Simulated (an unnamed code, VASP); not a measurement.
## Al2O3: VASP beside the unnamed code

The input INCAR:

```
SYSTEM = Al2O3
PREC     = Accurate       ! precision mode
ENCUT    = 520            ! plane-wave cutoff, eV
EDIFF    = 1E-6           ! SCF threshold, eV
ISMEAR   = 0              ! smearing method
SIGMA    = 0.05           ! smearing width, eV
LREAL    = .False.        ! projectors in reciprocal space
LASPH    = .True.         ! aspherical terms in the spheres
NELM     = 100            ! most SCF steps
ALGO     = Normal         ! electronic algorithm
ISIF     = 2              ! what is computed and relaxed
LWAVE    = .False.        ! write WAVECAR
LCHARG   = .False.        ! write CHGCAR
GGA      = PE             ! functional
NBANDS   = 35             ! bands
```

The input KPOINTS:

```
regular mesh
0
Gamma
  6 4 8
  0 0 0
```

POSCAR

```
Al2O3
1.0
    4.7121766311      0.0000000000      0.0000000000
    0.0000000000      9.7035371733      0.0000000000
    0.0000000000      0.0000000000      3.0257116887
Al O
4 6
Direct
    0.4143112026      0.3308329551      0.5000000000
    0.5856887974      0.6691670449      0.5000000000
    0.9143112026      0.1691670449      0.0000000000
    0.0856887974      0.8308329551      0.0000000000
    0.7309774651      0.2222781907      0.5000000000
    0.0000000000      0.0000000000      0.0000000000
    0.7690225349      0.7222781907      0.0000000000
    0.2309774651      0.2777218093      0.0000000000
    0.2690225349      0.7777218093      0.5000000000
    0.5000000000      0.5000000000      0.5000000000
```

Input for the unnamed code:

```yaml
crystal:
  lattice:
    - [4.7121766311, 0.0, 0.0]
    - [0.0, 9.7035371733, 0.0]
    - [0.0, 0.0, 3.0257116887]
  atoms:
    - { symbol: Al, position: [0.4143112026, 0.3308329551, 0.5] }
    - { symbol: Al, position: [0.5856887974, 0.6691670449, 0.5] }
    - { symbol: Al, position: [0.9143112026, 0.1691670449, 0.0] }
    - { symbol: Al, position: [0.0856887974, 0.8308329551, 0.0] }
    - { symbol: O, position: [0.7309774651, 0.2222781907, 0.5] }
    - { symbol: O, position: [0.0, 0.0, 0.0] }
    - { symbol: O, position: [0.7690225349, 0.7222781907, 0.0] }
    - { symbol: O, position: [0.2309774651, 0.2777218093, 0.0] }
    - { symbol: O, position: [0.2690225349, 0.7777218093, 0.5] }
    - { symbol: O, position: [0.5, 0.5, 0.5] }
basis:
  ecutwfc: 420
kpoints:
  mp_grid: { grid: [6, 4, 8] }
hamiltonian:
  xc: pbe
scf:
  occupations: { method: gaussian, width: 0.05 }
output:
  forces: true
  stress: true
  eigenvalues: true
```

Change from the starting cell: mode 4 (53.0 1/cm) frozen in, largest displacement -0.120 Å.

Alike in both runs: task single point; functional PBE; k mesh 6 × 4 × 8; occupations gaussian, width 0.05 eV; no spin polarisation.

|  | VASP | unnamed code |
| --- | --- | --- |
| version | VASP 6.6.1 | unnamed code |
| potentials or method | VASP PAW PBE potentials, release 64 (Al, O) | scalar-relativistic, plane waves, PAW |
| plane-wave cutoff (eV) | 520 | 420 |
| valence electrons in the cell | 48 | 48 |

```csv
,VASP,unnamed code,unnamed code less VASP
gap on the k mesh at the Fermi level (eV),3.34,3.35,+0.011
least direct gap on the mesh (eV),3.34,3.35,+0.011
pressure (GPa),-1.3,-1.3,+0.07
"traceless stress, the component that is largest in VASP (GPa)",0.29,0.38,+0.090
rms of the force components (eV/Å),0.017,0.022,+0.0049
```

Atom by atom the forces differ by 0.008 eV/Å (rms over components).

Cost of the runs:

- unnamed code: 25 s of wall time on 2 threads of an Intel Xeon at 2.5 GHz (Skylake/Cascade Lake), started by `dft run input.yaml --threads 2 --pin off --max-ram 5120MiB --backend cpu --events-out ev --progress --plain --runs-dir out`.

Each time is that of a single run on a shared host, so it is rough. A time includes anything else that the run computed. The unnamed code was a development build.
